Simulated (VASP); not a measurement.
## GaN: single point with r2SCAN

Crystal: GaN.

```xyz
8
Lattice="-3.1831 0.0000 0.0000 -1.5915 -2.7566 0.0000 0.0000 0.0000 11.3672" Properties=species:S:1:pos:R:3 pbc="T T T"
Ga   -1.5915   -0.9189    1.6153
Ga   -1.5915   -0.9189    6.7989
Ga   -3.1831   -1.8378    9.3907
Ga   -3.1831   -1.8378    4.2071
N    -1.5915   -0.9189    8.7519
N    -1.5915   -0.9189    3.5683
N    -3.1831   -1.8378    0.9765
N    -3.1831   -1.8378    6.1601
```

This cell differs from its parent crystal: the distance across one plane changed.

```yaml
Program: VASP 6.6.1
Task: single point
Functional: r2SCAN
Potentials_or_basis: VASP PAW PBE potentials, release 64 (Ga_d, N)
Cutoff: 520 eV
k_mesh: 10 × 10 × 3
Occupations: gaussian, width 0.05 eV
Spin: no spin polarisation
Dipole_correction: no
Further_INCAR_settings: ALGO = Normal; EDIFF = 1e-06; NBANDS = 46
```

```json
{"Pressure": "-2.6 GPa", "Largest force": "2.006 eV/Å", "Band gap on the k mesh": "zero (filled and empty bands touch)"}
```

Forces on the atoms (eV/Å):
```
Ga   0.000  0.000 -2.006
Ga   0.000  0.000 -0.916
Ga   0.000  0.000  1.457
Ga   0.000  0.000 -0.935
N    0.000  0.000  1.021
N    0.000  0.000  1.002
N    0.000  0.000 -0.502
N    0.000  0.000  0.877
```

Stress tensor (GPa, compression positive):
```
 0.05  0.00  0.00
 0.00  0.05  0.00
 0.00  0.00 -7.86
```

Levels at points of the mesh, in eV from the Fermi level:
```csv
k point,band 34,band 35,band 36,band 37,band 38,band 39
"(0.00, 0.00, 0.00)",-1.15,-0.27,-0.03,-0.03,2.53,3.31
"(0.50, 0.00, 0.00)",-2.87,-1.47,-1.40,1.54,2.90,3.95
```

Run time: 13 min on 1 thread of Intel Xeon 8259CL, on a shared host, peak memory 0.31 GiB.

Caveat: the cell differs from its parent crystal (the distance across one plane changed); semilocal functionals underestimate gaps, so a narrow gap can read as zero; the PAW data sets were made with another functional, which shifts forces and pressure a little.
